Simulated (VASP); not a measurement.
# Te2Mo in VASP: a series of runs

The runs below take Te2Mo through single point, with LDA.

All numbers are computed with VASP 6.6.1; they aren't measurements. Logs are shortened: lines on timing, memory, paths and dates and some standing lists are left out, and cuts for length are marked.

## 1. The cell of the first run

The cell holds a slab with vacuum, 3 atoms: a = 3.484 Å, b = 3.471 Å, c = 17.520 Å, α = 90.00°, β = 90.00°, γ = 120.12°.

## 2. Single point, LDA (strain +0.0050 x Voigt [1, 0, 0, 0, 0, 0])

File INCAR:

```
SYSTEM = Te2Mo
ALGO = Normal
EDIFF = 1E-6
ENCUT = 520
GGA = CA
ISIF = 2
ISMEAR = 0
LASPH = .TRUE.
LCHARG = .TRUE.
LELF = .TRUE.
LREAL = .FALSE.
LVHAR = .TRUE.
LWAVE = .FALSE.
NBANDS = 20
NELM = 80
PREC = Accurate
SIGMA = 0.05
```

File KPOINTS:

```
k-points
0
G
  12 12 2
  0 0 0
```

File POSCAR:

```
Te2Mo
1.0
    3.4838807616      0.0000000000      0.0000000000
   -1.7419403808      3.0021186501      0.0000000000
    0.0000000000      0.0000000000     17.5198113284
Te Mo
2 1
Direct
    0.3333333333      0.6666666667      0.8975342416
    0.3333333333      0.6666666667      0.1024657584
    0.0000000000      0.0000000000      0.0000000000
```

Potentials or basis: VASP PAW LDA potentials, release 64 (Te, Mo_sv).

The run is started by

```
cat potpaw_LDA.64/Te/POTCAR potpaw_LDA.64/Mo_sv/POTCAR > POTCAR
mpirun -np 1 vasp_std > vasp.out
```

OUTCAR:

```text
SYSTEM = Te2Mo
   EDIFF = 1E-6
   ENCUT = 520
   GGA = CA
   ISIF = 2
   ISMEAR = 0
   LASPH = .TRUE.
   LREAL = .FALSE.
   NELM = 80
   PREC = Accurate

 ion  position               nearest neighbor table
   1  0.333  0.667  0.898-   3 2.69   3 2.69   3 2.69   2 3.59
   2  0.333  0.667  0.102-   3 2.69   3 2.69   3 2.69   1 3.59
   3  0.000  0.000  0.000-   1 2.69   2 2.69   1 2.69   2 2.69   1 2.69   2 2.69

  Warning from LATTYP: Monoclinic adjustment (A1->A3, A2->A1, A3->A2)!
  LATTYP: Found a base centered orthorhombic cell.
 ALAT       =     3.4838807616
 B/A-ratio  =     1.7234336394
 C/A-ratio  =     5.0288205961

  Lattice vectors:

 A1 = (   1.7419403808,  -3.0021186501,   0.0000000000)
 A2 = (   1.7419403808,   3.0021186501,   0.0000000000)
 A3 = (   0.0000000000,   0.0000000000,  17.5198113284)

Analysis of symmetry for initial positions (statically):
=====================================================================
 Subroutine PRICEL returns:
 Original cell was already a primitive cell.

 Routine SETGRP: Setting up the symmetry group for a
 base centered orthorhombic supercell.

 Subroutine GETGRP returns: Found  4 space group operations
 (whereof  4 operations were pure point group operations)
 out of a pool of  8 trial point group operations.

The static configuration has the point symmetry C_2v.

Analysis of symmetry for dynamics (positions and initial velocities):
=====================================================================
 Subroutine PRICEL returns:
 Original cell was already a primitive cell.

 Routine SETGRP: Setting up the symmetry group for a
 base centered orthorhombic supercell.

 Subroutine GETGRP returns: Found  4 space group operations
 (whereof  4 operations were pure point group operations)
 out of a pool of  8 trial point group operations.

The dynamic configuration has the point symmetry C_2v.

 Subroutine INISYM returns: Found  4 space group operations
 (whereof  4 operations are pure point group operations),
 and found     1 'primitive' translations

----------------------------------------------------------------------------------------

                                     Primitive cell

  volume of cell :     183.2401

  direct lattice vectors                    reciprocal lattice vectors
     3.483880762  0.000000000  0.000000000     0.287036230  0.166549047  0.000000000
    -1.741940381  3.002118650  0.000000000     0.000000000  0.333098094  0.000000000
     0.000000000  0.000000000 17.519811328     0.000000000  0.000000000  0.057078240

  length of vectors
     3.483880762  3.470889321 17.519811328     0.331855966  0.333098094  0.057078240

  position of ions in fractional coordinates (direct lattice)
     0.333333333  0.666666667  0.897534242
     0.333333333  0.666666667  0.102465758
     0.000000000  0.000000000  0.000000000

  ion indices of the primitive-cell ions
   primitive index   ion index
                 1           1
                 2           2
                 3           3

----------------------------------------------------------------------------------------

 KPOINTS: k-points

Automatic generation of k-mesh.
 Grid dimensions read from file:
 generate k-points for:   12   12    2

 Generating k-lattice:

  Cartesian coordinates                     Fractional coordinates (reciprocal lattice)
     0.023919686  0.013879087  0.000000000     0.083333333  0.000000000  0.000000000
     0.000000000  0.027758174  0.000000000     0.000000000  0.083333333  0.000000000
     0.000000000  0.000000000  0.028539120     0.000000000  0.000000000  0.500000000

  Length of vectors
     0.027654664  0.027758174  0.028539120

  Shift w.r.t. Gamma in fractional coordinates (k-lattice)
     0.000000000  0.000000000  0.000000000

 Subroutine IBZKPT returns following result:
 ===========================================

 Found     86 irreducible k-points:

 Following reciprocal coordinates:
            Coordinates               Weight
  0.000000  0.000000  0.000000      1.000000
  0.083333  0.000000  0.000000      4.000000
  0.166667  0.000000  0.000000      4.000000
  0.250000  0.000000  0.000000      4.000000
  0.333333  0.000000  0.000000      4.000000
  0.416667  0.000000  0.000000      4.000000
[... 16 lines left out ...]
  0.333333  0.166667  0.000000      4.000000
  0.416667  0.166667  0.000000      4.000000
 [... further k-points ...]
   k-points           NKPTS =     86   k-points in BZ     NKDIM =     86   number of bands    NBANDS=     20
   number of dos      NEDOS =    301   number of ions     NIONS =      3
   total plane-waves  NPLWV = 109760
   dimension x,y,z NGX =    28 NGY =   28 NGZ =  140
   dimension x,y,z NGXF=    56 NGYF=   56 NGZF=  280
   ions per type =               2   1
   NGX,Y,Z   is equivalent  to a cutoff of  13.36, 13.41, 13.28 a.u.
   NGXF,Y,Z  is equivalent  to a cutoff of  26.72, 26.82, 26.57 a.u.
 SYSTEM =  Te2Mo
   PREC   = accura    normal or accurate (medium, high low for compatibility)
   ISTART =      0    job   : 0-new  1-cont  2-samecut
   ICHARG =      2    charge: 1-file 2-atom 10-const
   ISPIN  =      1    spin polarized calculation?
   LNONCOLLINEAR =      F non collinear calculations
   LSORBIT =      F    spin-orbit coupling
   LASPH  =      T    aspherical Exc in radial PAW
   ENCUT  =  520.0 eV  38.22 Ry    6.18 a.u.   6.48  6.45 32.58*2*pi/ulx,y,z
   NELM   =     80;   NELMIN=  2; NELMDL= -5     # of ELM steps
   EDIFF  = 0.1E-05   stopping-criterion for ELM
   LREAL  =      F    real-space projection
   EDIFFG = 0.1E-04   stopping-criterion for IOM
   NSW    =      0    number of steps for IOM
   IBRION =     -1    ionic relax: 0-MD 1-quasi-New 2-CG
   NFREE  =      0    steps in history (QN), initial steepest desc. (CG)
   ISIF   =      2    stress and relaxation
   ISYM   =      2    0-nonsym 1-usesym 2-fastsym
   POTIM  = 0.5000    time-step for ionic-motion
   TEBEG  =    0.0;   TEEND  =   0.0 temperature during run
   PSTRESS=    0.0 pullay stress
   NELECT =      26.0000    total number of electrons
   NUPDOWN=      -1.0000    fix difference up-down
   EMIN   =  10.00;   EMAX   =-10.00  energy-range for DOS
   EFERMI =   0.00;   METHOD = LEGACY
   ISMEAR =     0;   SIGMA  =   0.05  broadening in eV -4-tet -1-fermi 0-gaus
   EFERMI_NEDOS =   21; number of points for ismear=-14 and -15
   IALGO  =     38    algorithm
   IMIX   =      4    mixing-type and parameters
     AMIX     =   0.40;   BMIX     =  1.00
     AMIX_MAG =   1.60;   BMIX_MAG =  1.00
  volume/ion in A,a.u.               =      61.08       412.19
  Fermi-wavevector in a.u.,A,eV,Ry     =   0.853871  1.613583  9.919956  0.729096
  Thomas-Fermi vector in A             =   1.970381
   LORBIT       =      0    0 simple, 1 ext, 2 COOP (PROOUT), +10 PAW based schemes
   GGA     = CA    functional components
   LHFCALC =     F    Hartree Fock is set to
   AEXX    =    0.0000 exact exchange contribution
   IVDW    =     0    specifies the selected vdW correction
   LEPSILON=     F    determine dielectric tensor
   LRPA    =     F    only Hartree local field effects (RPA)
 non-spin polarized calculation
 Gauss-broadening in eV      SIGMA  =   0.05
  energy-cutoff  :      520.00
  volume of cell :      183.24
 maximum number of plane-waves:      4990
 NGX is ok and might be reduce to    28

 number of electron      26.0000003 magnetization

 Free energy of the ion-electron system (eV)
  ---------------------------------------------------
  ext. energy  EPLUGINS =         0.00000000
  ---------------------------------------------------
  free energy    TOTEN  =       -20.47150062 eV

  energy without entropy =      -20.47150062  energy(sigma->0) =      -20.47150062

 E-fermi :   0.4843     XC(G=0):  -4.9374

 val. band max:        0.1499712814   @ k =   0.3333   0.3333   0.5000
 cond. band min:       1.3718405380   @ k =   0.3333   0.3333   0.0000
 fundamental gap:      1.2218692566
 Fermi energy:         0.4842532871

 k-point     1 :       0.0000    0.0000    0.0000
  band No.  band energies     occupation
      1     -60.0824      2.00000
      2     -34.4735      2.00000
      3     -34.3033      2.00000
      4     -34.2970      2.00000
      5     -12.6884      2.00000
      6     -11.6947      2.00000
[... 12 lines left out ...]
     19       4.9600      0.00000
     20       5.8828      0.00000

 k-point     2 :       0.0833    0.0000    0.0000
  band No.  band energies     occupation
      1     -60.0816      2.00000
      2     -34.4711      2.00000
      3     -34.3127      2.00000
      4     -34.3004      2.00000
      5     -12.5860      2.00000
      6     -11.6244      2.00000
[... 12 lines left out ...]
     19       5.0821      0.00000
     20       6.0433      0.00000

 k-point     3 :       0.1667    0.0000    0.0000
  band No.  band energies     occupation
      1     -60.0794      2.00000
      2     -34.4647      2.00000
      3     -34.3405      2.00000
      4     -34.3073      2.00000
      5     -12.2882      2.00000
      6     -11.4202      2.00000
[... 12 lines left out ...]
     19       5.4309      0.00000
     20       6.3560      0.00000

 k-point     4 :       0.2500    0.0000    0.0000
  band No.  band energies     occupation
      1     -60.0763      2.00000
      2     -34.4560      2.00000
      3     -34.3788      2.00000
      4     -34.3162      2.00000
      5     -11.8260      2.00000
      6     -11.1056      2.00000
[... 429 lines left out ...]
 k-point    23 :       0.3333    0.1667    0.0000
  band No.  band energies     occupation
      1     -60.0702      2.00000
      2     -34.4383      2.00000
      3     -34.4354      2.00000
      4     -34.3544      2.00000
      5     -10.5748      2.00000
      6     -10.2742      2.00000
[... 12 lines left out ...]
     19       7.0376      0.00000
     20       7.1313      0.00000

 k-point    24 :       0.4167    0.1667    0.0000
  band No.  band energies     occupation
      1     -60.0695      2.00000
      2     -34.4422      2.00000
      3     -34.4363      2.00000
      4     -34.3580      2.00000
      5     -10.3795      2.00000
      6     -10.1524      2.00000
[... 12 lines left out ...]
     19       7.0693      0.00000
     20       7.3331      0.00000

 [... further k-points ...]

------------------------ aborting loop because EDIFF is reached ----------------------------------------

  FORCE on cell =-STRESS in cart. coord.  units (eV):
  Direction    XX          YY          ZZ          XY          YZ          ZX
  --------------------------------------------------------------------------------------
  -------------------------------------------------------------------------------------
  Total       -0.2848172     -0.0096967      0.0014372      0.0000000      0.0000000      0.0000000
  in kB       -2.4903262     -0.0847841      0.0125659      0.0000000      0.0000000      0.0000000
  external PRESSURE =      -0.8541815 kB  Pullay stress =       0.0000000 kB

 VOLUME and BASIS-vectors are now :
 -----------------------------------------------------------------------------
  energy-cutoff  :      520.00
  volume of cell :      183.24
      direct lattice vectors                 reciprocal lattice vectors
     3.483880762  0.000000000  0.000000000     0.287036230  0.166549047  0.000000000
    -1.741940381  3.002118650  0.000000000     0.000000000  0.333098094  0.000000000
     0.000000000  0.000000000 17.519811328     0.000000000  0.000000000  0.057078240

 POSITION                                       TOTAL-FORCE (eV/Angst)
 -----------------------------------------------------------------------------------
     -0.00000      2.00141     15.72463        -0.000000      0.018454     -0.003889
     -0.00000      2.00141      1.79518        -0.000000      0.018454      0.003889
      0.00000      0.00000      0.00000         0.000000     -0.036909      0.000000
 -----------------------------------------------------------------------------------
    total drift:                                0.000000     -0.000051      0.000000

  FREE ENERGIE OF THE ION-ELECTRON SYSTEM (eV)
  ---------------------------------------------------
  free  energy   TOTEN  =       -20.4715006198 eV

  energy  without entropy=      -20.4715006198  energy(sigma->0) =      -20.47150062
```

Wall time 3.9 min (1 thread of Intel Xeon 6975P-C (Granite Rapids), shared host); peak memory 0.46 GiB.

Results:

```
Free energy            : -20.4715 eV
Largest force          : 0.037 eV/Å
Band gap on the k mesh : 1.22 eV
```

Forces in eV/Å, atoms in the order of the input:
```
Te   0.000  0.018 -0.004
Te   0.000  0.018  0.004
Mo   0.000 -0.037  0.000
```

Caveat: the cell differs from its parent crystal (strain +0.0050 x Voigt [1, 0, 0, 0, 0, 0]); there is no dipole correction, which matters where the two faces differ; spin-orbit coupling is left out, which moves the levels of the heavy elements.

## 3. Single point, LDA (strain +0.0150 x Voigt [1, 0, 0, 0, 0, 0])

File INCAR:

```
  PREC = Accurate
  ENCUT = 520
  EDIFF = 1E-7
  ISMEAR = 0
  SIGMA = 0.05
  LREAL = False
  LASPH = True
  NELM = 60
  ALGO = Normal
  ISIF = 2
  LWAVE = False
  LCHARG = False
  GGA = CA
  NBANDS = 20
```

File KPOINTS:

```
regular mesh
0
Gamma
  12 12 2
```

File POSCAR:

```
Te2Mo
1.0
    3.5185462418      0.0000000000      0.0000000000
   -1.7592731209      3.0021186501      0.0000000000
    0.0000000000      0.0000000000     17.5198113284
Te Mo
2 1
Direct
    0.3333333333      0.6666666667      0.8975342416
    0.3333333333      0.6666666667      0.1024657584
    0.0000000000      0.0000000000      0.0000000000
```

Potentials or basis: VASP PAW LDA potentials, release 64 (Te, Mo_sv).

The run is started by

```
cat potpaw_LDA.64/Te/POTCAR potpaw_LDA.64/Mo_sv/POTCAR > POTCAR
mpirun -np 1 vasp_std > vasp.out
```

Run time: 4.5 min. Hardware: 1 thread of Intel Xeon 6975P-C (Granite Rapids), shared host; peak memory 0.47 GiB.

The run converged. Its results:

* Free energy: -20.4651 eV
* Largest force: 0.107 eV/Å
* Band gap on the k mesh: 1.18 eV

Forces on the atoms (eV/Å):
```
Te   0.000  0.054  0.092
Te   0.000  0.054 -0.092
Mo   0.000 -0.107  0.000
```

Levels at points of the mesh, in eV from the valence-band top:
| k point | band 11 | band 12 | band 13 | band 14 | band 15 | band 16 |
| --- | --- | --- | --- | --- | --- | --- |
| (0.00, 0.00, 0.00) | -0.87 | -0.82 | -0.53 | 3.21 | 3.35 | 3.53 |
| (0.50, 0.00, 0.00) | -1.65 | -0.76 | -0.14 | 1.53 | 1.84 | 3.39 |
| (0.00, 0.50, 0.00) | -1.61 | -0.71 | -0.31 | 1.52 | 1.86 | 3.39 |
| (0.00, 0.00, 0.50) | -0.87 | -0.82 | -0.53 | 3.21 | 3.35 | 3.53 |
| (0.50, 0.00, 0.50) | -1.65 | -0.76 | -0.14 | 1.53 | 1.84 | 3.39 |
| (0.00, 0.50, 0.50) | -1.61 | -0.71 | -0.31 | 1.52 | 1.86 | 3.39 |

Caveat: the cell differs from its parent crystal (strain +0.0150 x Voigt [1, 0, 0, 0, 0, 0]); there is no dipole correction, which matters where the two faces differ; spin-orbit coupling is left out, which moves the levels of the heavy elements.

## 4. Single point, LDA (strain +0.0200 x Voigt [1, 0, 0, 0, 0, 0])

File INCAR:

```
SYSTEM = Te2Mo
PREC     = Accurate       ! precision mode
ENCUT    = 520            ! plane-wave cutoff, eV
EDIFF    = 1E-6           ! SCF threshold, eV
ISMEAR   = 0              ! smearing method
SIGMA    = 0.05           ! smearing width, eV
LREAL    = .FALSE.        ! projectors in reciprocal space
LASPH    = .TRUE.         ! aspherical terms in the spheres
NELM     = 60             ! most SCF steps
ALGO     = Normal         ! electronic algorithm
ISIF     = 2              ! what is computed and relaxed
LWAVE    = .FALSE.        ! write WAVECAR
LCHARG   = .TRUE.         ! write CHGCAR
LELF     = .TRUE.         ! ELF
LVHAR    = .TRUE.       
NBANDS   = 20             ! bands
```

File KPOINTS:

```
Automatic mesh
0
G
  12 12 2
  0 0 0
```

File POSCAR:

```
Te2Mo
1.0
    3.5358789820      0.0000000000      0.0000000000
   -1.7679394910      3.0021186501      0.0000000000
    0.0000000000      0.0000000000     17.5198113284
Te Mo
2 1
Direct
    0.3333333333      0.6666666667      0.8975342416
    0.3333333333      0.6666666667      0.1024657584
    0.0000000000      0.0000000000      0.0000000000
```

The run is started by

```
cat potpaw_LDA.64/Te/POTCAR potpaw_LDA.64/Mo_sv/POTCAR > POTCAR
mpirun -np 1 vasp_std > vasp.out
```

Run time: 4 min. Hardware: 1 thread of Intel Xeon 6975P-C (Granite Rapids), shared host; peak memory 0.47 GiB.

The run converged. Its results:

```
Free energy            : -20.4592 eV
Largest force          : 0.156 eV/Å
Band gap on the k mesh : 1.16 eV
```

Forces on the atoms (eV/Å):
```
Te   0.000  0.071  0.139
Te   0.000  0.071 -0.139
Mo   0.000 -0.141  0.000
```

Levels at points of the mesh, in eV from the valence-band top:
| k point | band 10 | band 11 | band 12 | band 13 | band 14 | band 15 | band 16 | band 17 |
| --- | --- | --- | --- | --- | --- | --- | --- | --- |
| (0.00, 0.00, 0.00) | -1.57 | -0.88 | -0.81 | -0.51 | 3.15 | 3.34 | 3.47 | 3.63 |
| (0.50, 0.00, 0.00) | -2.25 | -1.64 | -0.76 | -0.14 | 1.51 | 1.83 | 3.37 | 3.89 |
| (0.00, 0.50, 0.00) | -2.43 | -1.58 | -0.69 | -0.36 | 1.50 | 1.85 | 3.38 | 3.75 |
| (0.00, 0.00, 0.50) | -1.57 | -0.88 | -0.81 | -0.51 | 3.15 | 3.34 | 3.47 | 3.63 |
| (0.50, 0.00, 0.50) | -2.25 | -1.64 | -0.76 | -0.14 | 1.51 | 1.83 | 3.37 | 3.89 |
| (0.00, 0.50, 0.50) | -2.43 | -1.58 | -0.69 | -0.36 | 1.50 | 1.85 | 3.38 | 3.75 |

Caveat: the cell differs from its parent crystal (strain +0.0200 x Voigt [1, 0, 0, 0, 0, 0]); there is no dipole correction, which matters where the two faces differ; spin-orbit coupling is left out, which moves the levels of the heavy elements.

## 5. The runs side by side

```csv
cell,gap on the mesh (eV),largest force (eV/Å)
"a = 3.484, b = 3.471, c = 17.520 Å, angles 90.0, 90.0, 120.1°, 3 atoms",1.22,0.04
"a = 3.519, b = 3.480, c = 17.520 Å, angles 90.0, 90.0, 120.4°, 3 atoms",1.18,0.11
"a = 3.536, b = 3.484, c = 17.520 Å, angles 90.0, 90.0, 120.5°, 3 atoms",1.16,0.16
```

Alike in all rows: task single point; level LDA; potentials or basis VASP PAW LDA potentials, release 64 (Te, Mo_sv); no spin polarisation; k mesh 12 × 12 × 2; cutoff (eV) 520; smearing gaussian 0.05 eV.

Caveats: there is no dipole correction, which matters where the two faces differ; spin-orbit coupling is left out, which moves the levels of the heavy elements.

Absolute energies hang on the potentials; compare differences alone.
